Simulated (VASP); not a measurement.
DyBe2F2: single point with PBE

The system is DyBe2F2.

```
CELL_PARAMETERS angstrom
3.97694 0.00000 0.00000
-1.98847 3.44413 0.00000
0.00000 0.00000 8.05887
ATOMIC_POSITIONS crystal
Dy 0.00000 0.00000 0.50000
Be 0.00000 0.00000 0.86799
Be 0.00000 0.00000 0.13201
F 0.33333 0.66667 0.50000
F 0.66667 0.33333 0.50000
```

The cell was built from a structure type or drawn by symmetry, and may not be a known phase.

* Program: VASP 6.6.1
* Task: single point
* Functional: PBE
* Potentials or basis: VASP PAW PBE potentials, release 64 (Dy_3, Be, F), 4f in core
* Cutoff: 600 eV
* k mesh: 12 × 12 × 6
* Occupations: gaussian, width 0.1 eV
* Spin: no spin polarisation
* Dipole correction: no
* Mended: yes
* Further INCAR settings: ALGO = Normal; EDIFF = 1e-06; NBANDS = 22

The pressure is 0.2 GPa. The band gap on the k mesh is zero (an odd number of electrons rules out a gap without spin polarisation).

Stress tensor (GPa, compression positive):
```
 0.40  0.00  0.00
 0.00  0.40  0.00
 0.00  0.00 -0.13
```

Levels at points of the mesh, in eV from the Fermi level:
```
           k point  band 11  band 12  band 13  band 14  band 15  band 16
(0.00, 0.00, 0.00)    -4.49    -4.48    -1.46    -1.07     3.23     3.23
(0.50, 0.00, 0.00)    -5.27    -2.84    -0.50    -0.23     0.00     1.57
(0.00, 0.00, 0.50)    -4.49    -4.20    -2.73     0.56     2.86     2.86
(0.50, 0.00, 0.50)    -5.27    -2.66    -1.30    -0.45     1.34     1.75
```

Wall time 2.2 min on 1 thread of Intel(R) Xeon(R) Platinum 8488C (Sapphire Rapids), on a shared host, peak memory 0.4 GiB.

Caveat: spin-orbit coupling is left out, which moves the levels of the heavy elements; the 4f electrons are frozen in the core, so they carry no moment and show no levels; an odd number of electrons without spin polarisation forces a metal; a magnetic or distorted state may lie lower; the run has no spin polarisation. Spin polarisation is off, so any magnetic state and its effect on volume and gap are missing.
